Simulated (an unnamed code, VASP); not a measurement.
TiAl: VASP beside the unnamed code

File POSCAR:

```
TiAl
1.0
    2.8475335186      0.0000000029      0.0000000000
   -1.4237667618      2.4660363638      0.0000000000
    0.0000000000      0.0000000000      4.6192521805
Ti Al
1 1
Direct
    0.0000000000      0.0000000000      0.0000000000
    0.3333333333      0.6666666667      0.5000000000
```

INCAR.step1

```
ALGO = Normal
EDIFF = 1E-5
ENCUT = 520
GGA = PE
ISIF = 2
ISMEAR = 0
LASPH = True
LCHARG = False
LREAL = False
LWAVE = True
NBANDS = 14
NELM = 60
PREC = Accurate
SIGMA = 0.1
```

INCAR.step2

```
ALGO = Normal
EDIFF = 1E-7
ENCUT = 520
GGA = PE
HFSCREEN = 0.2079
ISIF = 2
ISMEAR = 0
ISTART = 1
LASPH = True
LCHARG = False
LHFCALC = True
LREAL = False
LWAVE = False
NBANDS = 14
NELM = 60
PREC = Accurate
PRECFOCK = Normal
SIGMA = 0.1
```

KPOINTS

```
k-points
0
Gamma
  9 9 4
```

Input for the unnamed code:

```yaml
crystal:
  lattice:
    - [2.8475335186, 2.9e-09, 0.0]
    - [-1.4237667618, 2.4660363638, 0.0]
    - [0.0, 0.0, 4.6192521805]
  atoms:
    - { symbol: Ti, position: [0.0, 0.0, 0.0] }
    - { symbol: Al, position: [0.3333333333, 0.6666666667, 0.5] }
basis:
  ecutwfc: 420
kpoints:
  mp_grid: { grid: [9, 9, 4] }
hamiltonian:
  xc: hse06
  pseudopotentials: { kind: paw, paw: { folder: soft_1 } }
scf:
  occupations: { method: gaussian, width: 0.1 }
output:
  forces: true
  stress: true
  eigenvalues: true
```

Alike in both runs: task single point; functional HSE06; k mesh 9 × 9 × 4; occupations gaussian, width 0.1 eV; no spin polarisation.

|  | VASP | unnamed code |
| --- | --- | --- |
| version | VASP 6.6.1 | unnamed code |
| potentials or method | VASP PAW PBE potentials, release 64 (Ti_sv, Al) | scalar-relativistic, plane waves, PAW |
| plane-wave cutoff (eV) | 520 | 420 |
| valence electrons in the cell | 15 | 15 |

|  | VASP | unnamed code | unnamed code less VASP |
| --- | --- | --- | --- |
| gap on the k mesh at the Fermi level (eV) | none | none | - |
| pressure (GPa) | 1.7 | 1.9 | +0.20 |
| traceless stress, the component that is largest in VASP (GPa) | -1.20 | -1.19 | +0.009 |

A gap of «none» marks a metal or a gap that the smearing closes. The unnamed code's warnings: filled band counts differ across k points, stress exchange threshold loose, stress scf threshold loose.

Time and hardware:

- unnamed code: 9.7 s of wall time on 4 threads of an Intel Xeon 6975P-C (Granite Rapids), started by `dft run input.yaml --threads 4 --pin off --max-ram 10240MiB --backend cpu --events-out ev --progress --plain --runs-dir out`.

Each time is that of a single run on a host shared with other jobs, which can slow it. A run may also have computed things that aren't shown. The unnamed code was a development build.
